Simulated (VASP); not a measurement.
Set up this calculation in VASP 6.6.1, as the native input.

| Item | Value |
| --- | --- |
| Task | single point |
| Functional | PBE |
| Potentials or basis | VASP PAW PBE potentials, release 64 (Fe, O) |
| Cutoff | 600 eV |
| k mesh | 8 × 8 × 8 |
| Occupations | fermi-dirac, width 0.05 eV |
| Spin | no spin polarisation |
| Hubbard terms | Fe d U = 4.0 eV |
| Dipole correction | no |
| Further INCAR settings | ALGO = Normal; EDIFF = 1e-06; NBANDS = 22 |

The structure of FeO lies in POSCAR:

```
FeO
1.0
   -1.6021034130      1.6021034130      2.0833922500
    1.6021034130     -1.6021034130      2.0833922500
    3.2042068260      3.2042068260     -4.1667845000
Fe O
2 2
Direct
    0.0000000000      0.0000000000      0.0000000000
    0.0000000000      0.0000000000      0.5000000000
    0.5000000000      0.5000000000      0.0000000000
    0.5000000000      0.5000000000      0.5000000000
```

One way to write it, as run:

INCAR

```
SYSTEM = FeO
  PREC = Accurate
  ENCUT = 600
  EDIFF = 1E-6
  ISMEAR = -1
  SIGMA = 0.05
  LREAL = .False.
  LASPH = .True.
  NELM = 200
  ALGO = Normal
  ISIF = 2
  LWAVE = .False.
  LCHARG = .True.
  LMAXMIX = 4
  LDAU = .True.
  LDAUTYPE = 2
  LDAUL = 2 -1
  LDAUU = 4 0
  LDAUJ = 0 0
  LDAUPRINT = 1
  GGA = PE
  LELF = .True.
  LVHAR = .True.
  NBANDS = 22
  GGA_COMPAT = .False.
```

KPOINTS

```
regular mesh
0
Gamma
  8 8 8
  0 0 0
```

Potentials or basis: VASP PAW PBE potentials, release 64 (Fe, O).

Launch:

```console
$ cat potpaw_PBE.64/Fe/POTCAR potpaw_PBE.64/O/POTCAR > POTCAR
$ mpirun -np 1 vasp_std > vasp.out
```

Results of the run:

```yaml
Pressure: -23.0 GPa
Band_gap_on_the_k_mesh: 1.67 eV
```

Caveat: the stress differs along the axes, from -29 to -11 GPa; the run has no spin polarisation.

Wall time 4.2 min on 1 thread of Oxide Virtual Turin-like Processor, on a shared host, peak memory 0.23 GiB.
